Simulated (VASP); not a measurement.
Here is a VASP 6.6.1 calculation.

File INCAR:

```
PREC     = Accurate       # precision mode
ENCUT    = 500            # plane-wave cutoff, eV
EDIFF    = 1E-6           # SCF threshold, eV
ISMEAR   = 0              # smearing method
SIGMA    = 0.05           # smearing width, eV
LREAL    = False          # projectors in reciprocal space
LASPH    = True           # aspherical terms in the spheres
NELM     = 120            # most SCF steps
ALGO     = Normal         # electronic algorithm
ISIF     = 2              # what is computed and relaxed
LWAVE    = False          # write WAVECAR
LCHARG   = False          # write CHGCAR
GGA      = PS             # functional
NBANDS   = 16             # bands
GGA_COMPAT= False
```

The input KPOINTS:

```
regular mesh
0
Gamma
  6 6 6
```

Contents of POSCAR:

```
InAs
1.0
    0.0000000000      3.0258900125      3.0258900125
    3.0258900125      0.0000000000      3.0258900125
    3.0258900125      3.0258900125      0.0000000000
In As
1 1
Direct
    0.0000000000      0.0000000000      0.0000000000
    0.2500000000      0.2500000000      0.2500000000
```

Potentials or basis: VASP PAW PBE potentials, release 64 (In_d, As).

Command:

```bash
$ cat potpaw_PBE.64/In_d/POTCAR potpaw_PBE.64/As/POTCAR > POTCAR
$ mpirun -np 1 vasp_std > vasp.out
```

Q: What does it give for the band gap on the k mesh?

A: Zero (filled and empty bands touch).

Q: Estimate the pressure.

A: 1.2 GPa.

Caveat: semilocal functionals underestimate gaps, and a narrow one can read as zero; the PAW data sets were made with another functional, which shifts forces and pressure a little; spin-orbit coupling is left out, which moves the levels of the heavy elements.

The PBEsol single point behind this (2 atoms in its input) took 15 s on one MPI rank of Intel Xeon 8481C. The host was shared, so the time is rough.
